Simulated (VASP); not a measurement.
Write the native input for VASP 6.6.1 that does the following.

```yaml
Task: single point
Functional: LDA
Potentials_or_basis: VASP PAW LDA potentials, release 64 (Fe)
Cutoff: 600 eV
k_mesh: 12 × 12 × 12
Occupations: fermi-dirac, width 0.05 eV
Spin: collinear spin, ferromagnetic start
Starting_moments: "[3.5] μB"
Dipole_correction: no
Further_INCAR_settings: ALGO = Normal; EDIFF = 1e-06; NBANDS = 14
```

The structure of Fe lies in POSCAR:

```
Fe
1.0
   -1.4430000000      1.4430000000      1.4430000000
    1.4430000000     -1.4430000000      1.4430000000
    1.4430000000      1.4430000000     -1.4430000000
Fe
1
Direct
    0.0000000000      0.0000000000      0.0000000000
```

These files were run (other wordings do the same):

INCAR

```
SYSTEM = Fe
PREC = Accurate
ENCUT = 600
EDIFF = 1E-6
ISMEAR = -1
SIGMA = 0.05
LREAL = .FALSE.
LASPH = .TRUE.
NELM = 200
ALGO = Normal
ISIF = 2
LWAVE = .FALSE.
LCHARG = .FALSE.
ISPIN = 2
MAGMOM = 3.5
LORBIT = 11
LMAXMIX = 4
GGA = CA
NBANDS = 14
GGA_COMPAT = .FALSE.
```

KPOINTS

```
Automatic mesh
0
G
  12 12 12
  0 0 0
```

Potentials or basis: VASP PAW LDA potentials, release 64 (Fe).

Launch:

```sh
$ cat potpaw_LDA.64/Fe/POTCAR > POTCAR
$ mpirun -np 1 vasp_std > vasp.out
```

It gave:

The pressure is -25.4 GPa. The net moment is 2.26 μB per cell. The site moments are Fe +2.23 μB and the valence electrons inside the program's atomic spheres are Fe 7.17.

Caveat: the cell stands under tension.

Run time: 44 s on 1 thread of Intel Xeon 8481C (shared host), peak memory 0.14 GiB.
